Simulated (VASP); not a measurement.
Wanted: the native input for a VASP 6.6.1 run.

| Property | Result |
| --- | --- |
| Task | single point |
| Functional | LDA |
| Potentials or basis | VASP PAW LDA potentials, release 64 (Cr_pv) |
| Cutoff | 520 eV |
| k mesh | 20 × 20 × 20 |
| Occupations | gaussian, width 0.1 eV |
| Spin | no spin polarisation |
| Dipole correction | no |
| Further INCAR settings | ALGO = Fast; EDIFF = 1e-06; NBANDS = 12 |

The structure of Cr lies in POSCAR:

```
Cr
1.0
   -1.3941575239      1.3941575239      1.3941575239
    1.3941575239     -1.3941575239      1.3941575239
    1.3941575239      1.3941575239     -1.3941575239
Cr
1
Direct
    0.0000000000      0.0000000000      0.0000000000
```

One way to write it, as run:

INCAR

```
  PREC = Accurate
  ENCUT = 520
  EDIFF = 1E-6
  ISMEAR = 0
  SIGMA = 0.1
  LREAL = False
  LASPH = True
  NELM = 100
  ALGO = Fast
  ISIF = 2
  LWAVE = False
  LCHARG = False
  GGA = CA
  NBANDS = 12
```

KPOINTS

```
Automatic mesh
0
Gamma
  20 20 20
```

Potentials or basis: VASP PAW LDA potentials, release 64 (Cr_pv).

Command:

```sh
$ cat potpaw_LDA.64/Cr_pv/POTCAR > POTCAR
$ mpirun -np 1 vasp_std > vasp.out
```

Results of the run:

```yaml
Pressure: 0.1 GPa
Band_gap_on_the_k_mesh: zero (bands 6 and 7 overlap by 3.70 eV)
```

Caveat: the run has no spin polarisation.

Run time: 33 s on 1 thread of Intel(R) Xeon(R) Platinum 8259CL CPU @ 2.50GHz (Skylake/Cascade Lake), on a shared host, peak memory 0.14 GiB.
